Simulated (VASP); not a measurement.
**BP: single point with PBE**

BP, a slab with vacuum:

```xyz
2
Lattice="3.0350 0.0000 0.0000 -1.5175 2.6284 0.0000 0.0000 0.0000 28.0000" Properties=species:S:1:pos:R:3 pbc="T T T"
B     0.0000    1.7523   14.0715
P     1.5175    0.8761   13.9285
```

- Program: VASP 6.6.1
- Task: single point
- Functional: PBE
- Potentials or basis: VASP PAW PBE potentials, release 64 (B, P)
- Cutoff: 420 eV
- k mesh: 12 × 12 × 1
- Occupations: gaussian, width 0.02 eV
- Spin: no spin polarisation

* Largest force: 0.167 eV/Å
* Band gap on the k mesh: 0.75 eV

Forces on the atoms (eV/Å):
```
B    0.000  0.000 -0.167
P    0.000  0.000  0.167
```

Levels at points of the mesh, in eV from the valence-band top:
```tsv
k point	band 2	band 3	band 4	band 5	band 6	band 7
(0.00, 0.00, 0.00)	-4.88	-1.43	-1.43	3.31	4.60	4.86
(0.50, 0.00, 0.00)	-8.91	-3.72	-1.27	1.30	3.46	8.07
```

Wall time 110 s on 1 thread of Intel Xeon 8259CL, with other jobs on the host, peak memory 0.26 GiB.

Caveat: semilocal functionals underestimate gaps, and a narrow one can read as zero.
